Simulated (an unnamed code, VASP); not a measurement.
## Ga2O3: VASP beside the unnamed code

File INCAR:

```
  PREC = Accurate
  ENCUT = 600
  EDIFF = 1E-6
  ISMEAR = 0
  SIGMA = 0.1
  LREAL = F
  LASPH = T
  NELM = 120
  ALGO = Normal
  ISIF = 2
  LWAVE = F
  LCHARG = F
  GGA = PE
  NBANDS = 55
  GGA_COMPAT = F
```

File KPOINTS:

```
regular mesh
0
Gamma
  4 4 4
```

File POSCAR:

```
Ga2O3
1.0
    2.4346969044      1.5060252552      4.5289707543
   -2.5276295033      1.4524076472      4.6115154528
   -0.0696485203     -2.7610523038      4.5989122901
Ga O
4 6
Direct
    0.3731659334      0.3325888530      0.3625627850
    0.1434734927      0.1336920259      0.1549820204
    0.6363934964      0.6364148680      0.6728794543
    0.8580708161      0.8436572663      0.8638647684
    0.5557745211      0.9384460020      0.2525430502
    0.2369523954      0.5744340263      0.9402652075
    0.9474525726      0.2434648097      0.5810903982
    0.4555872151      0.0570827547      0.7643824228
    0.7376027192      0.4360921038      0.0709025191
    0.0305575635      0.7828831678      0.4310066685
```

Input for the unnamed code:

```yaml
crystal:
  lattice:
    - [2.4346969044, 1.5060252552, 4.5289707543]
    - [-2.5276295033, 1.4524076472, 4.6115154528]
    - [-0.0696485203, -2.7610523038, 4.5989122901]
  atoms:
    - { symbol: Ga, position: [0.3731659334, 0.332588853, 0.362562785] }
    - { symbol: Ga, position: [0.1434734927, 0.1336920259, 0.1549820204] }
    - { symbol: Ga, position: [0.6363934964, 0.636414868, 0.6728794543] }
    - { symbol: Ga, position: [0.8580708161, 0.8436572663, 0.8638647684] }
    - { symbol: O, position: [0.5557745211, 0.938446002, 0.2525430502] }
    - { symbol: O, position: [0.2369523954, 0.5744340263, 0.9402652075] }
    - { symbol: O, position: [0.9474525726, 0.2434648097, 0.5810903982] }
    - { symbol: O, position: [0.4555872151, 0.0570827547, 0.7643824228] }
    - { symbol: O, position: [0.7376027192, 0.4360921038, 0.0709025191] }
    - { symbol: O, position: [0.0305575635, 0.7828831678, 0.4310066685] }
basis:
  ecutwfc: 420
kpoints:
  mp_grid: { grid: [4, 4, 4] }
hamiltonian:
  xc: pbe
  pseudopotentials: { kind: paw }
scf:
  occupations: { method: gaussian, width: 0.1 }
output:
  forces: true
  stress: true
  eigenvalues: true
```

Alike in both runs: task single point; functional PBE; k mesh 4 × 4 × 4; occupations gaussian, width 0.1 eV; no spin polarisation.

|  | VASP | unnamed code |
| --- | --- | --- |
| version | VASP 6.6.1 | unnamed code |
| potentials or method | VASP PAW PBE potentials, release 64 (Ga_d, O) | scalar-relativistic, plane waves, PAW |
| plane-wave cutoff (eV) | 600 | 420 |
| valence electrons in the cell | 88 | 88 |

```tsv
	VASP	unnamed code	unnamed code less VASP
gap on the k mesh at the Fermi level (eV)	2.79	2.80	+0.008
least direct gap on the mesh (eV)	2.80	2.80	+0.008
pressure (GPa)	14.0	13.5	-0.53
traceless stress, the component that is largest in VASP (GPa)	-7.07	-7.04	+0.030
rms of the force components (eV/Å)	1.044	1.046	+0.0028
```

Atom by atom the forces differ by 0.012 eV/Å (rms over components).

Run times:

- unnamed code: 6.3 s of wall time on 4 threads of an Intel Xeon Platinum 8259CL (Skylake/Cascade Lake), started by `dft run input.yaml --threads 4 --pin off --max-ram 10240MiB --backend cpu --events-out ev --progress --plain --runs-dir out`.

Each time is that of a single run on a shared host, so it is rough. A run may also have computed things that aren't shown. The unnamed code was a development build.
